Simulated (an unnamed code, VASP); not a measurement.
**Two plane-wave programs on B5Ru**

The input INCAR:

```
PREC = Accurate
ENCUT = 600
EDIFF = 1E-6
ISMEAR = 0
SIGMA = 0.1
LREAL = False
LASPH = True
NELM = 80
ALGO = Normal
ISIF = 3
LWAVE = False
LCHARG = False
GGA = PE
IBRION = 2
NSW = 90
EDIFFG = -0.04
```

KPOINTS

```
Automatic mesh
0
Gamma
  6 6 4
```

POSCAR

```
B5Ru
1.0
    3.1783294000      0.0000000000      0.0000000000
   -1.5891647000      2.7525140000      0.0000000000
    0.0000000000      0.0000000000      5.3595682500
B Ru
5 1
Direct
    0.5000000000      0.0000000000      0.0000000000
    0.0000000000      0.5000000000      0.0000000000
    0.5000000000      0.5000000000      0.0000000000
    0.0000000000      0.0000000000      0.8272128400
    0.0000000000      0.0000000000      0.1727871600
    0.0000000000      0.0000000000      0.5000000000
```

Input for the unnamed code:

```yaml
crystal:
  lattice:
    - [3.1783294, 0.0, 0.0]
    - [-1.5891647, 2.752514, 0.0]
    - [0.0, 0.0, 5.35956825]
  atoms:
    - { symbol: B, position: [0.5, 0.0, 0.0] }
    - { symbol: B, position: [0.0, 0.5, 0.0] }
    - { symbol: B, position: [0.5, 0.5, 0.0] }
    - { symbol: B, position: [0.0, 0.0, 0.82721284] }
    - { symbol: B, position: [0.0, 0.0, 0.17278716] }
    - { symbol: Ru, position: [0.0, 0.0, 0.5] }
basis:
  ecutwfc: 420
kpoints:
  mp_grid: { grid: [6, 6, 4] }
hamiltonian:
  xc: pbe
scf:
  occupations: { method: gaussian, width: 0.1 }
  lower_state_search: "off"
output:
  forces: true
  stress: true
  eigenvalues: true
relax:
  adjacent_minimum: "off"
  f_tol: 0.04
  max_steps: 70
  cell: { stress_tol: 0.4 }
```

Alike in both runs: task relaxation of cell and atoms; functional PBE; k mesh 6 × 6 × 4; occupations gaussian, width 0.1 eV; no spin polarisation.

|  | VASP | unnamed code |
| --- | --- | --- |
| version | VASP 6.6.1 | unnamed code |
| potentials or method | VASP PAW PBE potentials, release 64 (B, Ru_pv), cutoff 600 eV | scalar-relativistic, plane waves, PAW |
| valence electrons in the cell | 29 | 31 |

```tsv
	VASP	unnamed code	unnamed code less VASP
gap on the k mesh at the Fermi level, each at its own relaxed structure (eV)	none	none	-
relaxed volume (Å³/atom)	9.93	9.94	+0.005
relaxed cell length with the largest relative difference (Å)	6.544	6.546	+0.0017
```

A gap of «none» marks a metal or a gap that the smearing closes. VASP's potentials hold 29 valence electrons a cell and the unnamed code's 31, so a difference there can come from the potentials and not from the codes.

The k mesh is coarse, so the values compare programs but aren't converged. Noted on VASP's run: the volume moved by over 15 %.

Cost of the runs:

|  | unnamed code | VASP |
| --- | --- | --- |
| wall time | 23 s | not given |
| run on | 1 thread | 1 core |
| processor | Intel Xeon at 2.7 GHz | Intel Xeon 8259CL |
| launch command | `dft run input.yaml --threads 1 --pin off --max-ram 2560MiB --backend cpu --events-out ev --progress --plain --runs-dir out` | `mpirun -np 1 vasp_std > vasp.out` |

Each time is that of a single run on a shared host, so it is rough. The unnamed code's time covers its whole relaxation, of 12 steps. The unnamed code was a development build.
